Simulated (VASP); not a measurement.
Input of a VASP 6.6.1 run:

Contents of INCAR:

```
SYSTEM = Al3Co2
ALGO = Normal
EDIFF = 1E-6
ENCUT = 400
GGA = PE
GGA_COMPAT = .False.
ISIF = 2
ISMEAR = -1
ISYM = -1
LASPH = .True.
LCHARG = .False.
LREAL = Auto
LWAVE = .False.
NBANDS = 70
NELM = 120
PREC = Accurate
SIGMA = 0.1586
```

Contents of KPOINTS:

```
explicit points
1
Reciprocal
  0.25000000   0.25000000   0.25000000 1
```

The input POSCAR:

```
Al3Co2
1.0
    6.8856700000      0.2998370000     -0.1355360000
    0.2998370000      6.3232090000      0.0556060000
   -0.1355360000      0.0556060000      6.4305730000
Al Co
12 8
Direct
    0.5753458814      0.2039033144      0.9121092058
    0.9698440698      0.6020070850      0.0542971178
    0.5786012615      0.3559272709      0.4795959254
    0.7320807145      0.7671562160      0.4222570529
    0.4733409078      0.9845327749      0.6295791687
    0.1757875798      0.4095835238      0.4328337839
    0.9037931850      0.9234565231      0.7751818990
    0.3794156580      0.8644622327      0.9635430923
    0.1181654462      0.8989877487      0.3280977541
    0.0058753097      0.1873309169      0.0731184597
    0.8902855335      0.4052725363      0.6953657404
    0.2873658762      0.6271492705      0.7432501208
    0.7450869233      0.9388216108      0.0918806126
    0.6549124607      0.6529927049      0.8202651463
    0.8574762707      0.1543682694      0.3793305980
    0.3021324071      0.4924613275      0.0621988139
    0.3825466787      0.1253719468      0.2486301632
    0.4089296837      0.7298979424      0.3229419818
    0.6563973241      0.5006046570      0.1795475839
    0.2216042907      0.2392050322      0.7908934591
```

Potentials or basis: VASP PAW PBE potentials, release 64 (Al, Co).

Launch:

```console
$ cat potpaw_PBE.64/Al/POTCAR potpaw_PBE.64/Co/POTCAR > POTCAR
$ mpirun -np 1 vasp_std > vasp.out
```

**Question.** Predict the pressure.

**Answer.** 0.6 GPa.

**Question.** Predict the largest force.

**Answer.** 4.751 eV/Å.

Forces in eV/Å, atoms in the order of the input:
```
Al  -0.318  3.224  1.236
Al  -0.756  0.753  0.224
Al  -1.545  0.396  1.035
Al   0.967 -0.028  0.683
Al  -0.616 -0.469 -2.943
Al  -0.117 -0.580 -1.464
Al   0.277  0.481 -1.344
Al   0.205  1.958  4.324
Al  -0.828 -0.158  1.201
Al   0.577  0.817 -0.824
Al   0.718 -0.601 -0.448
Al  -0.822 -2.279 -3.608
Co   0.352 -0.930  0.471
Co   0.080  0.189 -1.186
Co  -0.128 -0.197  1.600
Co   0.418 -0.602  1.632
Co   0.449  0.175 -0.294
Co   0.657 -1.106  1.226
Co   0.819 -0.566 -1.423
Co  -0.390 -0.478 -0.097
```

Caveat: the atoms stand as in a frame of molecular dynamics; the run has no spin polarisation. Spin polarisation is off, so any magnetic state and its effect on volume and gap are missing.

Time and hardware: the PBE single point behind this (20 atoms in its input) needed 34 s of wall time on one MPI rank of Intel Xeon 6975P-C (Granite Rapids). The host was shared with other jobs, which can slow a run.
